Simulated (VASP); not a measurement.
Nb4SiS8F3: single point with PBE+D3(BJ)

The system is Nb4SiS8F3, a slab with vacuum.

```
Nb S Si F
1.0
     6.70000    0.00000    0.00000
    -3.35000    5.80237    0.00000
     0.00000    0.00000   16.15000
Nb S Si F
4 8 1 3
Cartesian
  -0.2980 -0.1024 2.4659
  -1.8760 2.8541 2.4395
  3.2469 -0.1042 2.4671
  1.4752 2.9674 2.4671
  1.4737 0.9199 3.9624
  1.4753 0.9206 1.0514
  -0.2163 3.8098 4.0345
  -0.2048 3.8180 0.8847
  4.8219 0.9392 4.0342
  4.8238 0.9258 0.8844
  3.1667 3.8133 4.0348
  3.1548 3.8194 0.8843
  1.4667 0.9161 6.1172
  0.1251 0.2772 6.6518
  1.5832 2.3973 6.6521
  2.6895 0.0724 6.6525
```

- Program: VASP 6.6.1
- Task: single point
- Functional: PBE
- Dispersion: D3(BJ)
- Potentials or basis: VASP PAW PBE potentials, release 64 (Nb_sv, S, Si, F)
- Cutoff: 520 eV
- k mesh: 3 × 3 × 1
- Occupations: gaussian, width 0.1 eV
- Spin: no spin polarisation

```
Largest force              : 0.279 eV/Å
Band gap on the k mesh     : zero (an odd number of electrons rules out a gap without spin polarisation)
Dispersion energy per atom : -0.259 eV
```

Forces on the atoms (eV/Å):
```
Nb  -0.028 -0.017  0.004
Nb   0.004  0.003 -0.001
Nb   0.018 -0.011 -0.009
Nb   0.000  0.022 -0.009
S   -0.004 -0.003  0.033
S   -0.002  0.000  0.031
S    0.001  0.001 -0.028
S    0.002  0.001  0.032
S    0.007 -0.004 -0.030
S   -0.001 -0.004  0.033
S    0.000  0.008 -0.034
S   -0.005  0.000  0.033
Si  -0.001  0.002 -0.279
F   -0.189 -0.088  0.067
F    0.019  0.210  0.079
F    0.180 -0.119  0.078
```

Levels at points of the mesh, in eV from the Fermi level:
| k point | band 59 | band 60 | band 61 | band 62 | band 63 | band 64 | band 65 | band 66 |
| --- | --- | --- | --- | --- | --- | --- | --- | --- |
| (0.00, 0.00, 0.00) | -1.44 | -1.17 | -0.31 | -0.31 | -0.29 | 0.65 | 2.41 | 2.41 |

It took 9.8 min on 1 thread of AMD EPYC 7R43 64-Core Processor (Zen 3) (shared host), peak memory 0.68 GiB.

Caveat: the k points lie up to 0.36 Å⁻¹ apart, too coarse for converged energies and pressures of a metal; there is no dipole correction, which matters where the two faces differ; an odd number of electrons without spin polarisation forces a metal; a magnetic or distorted state may lie lower.
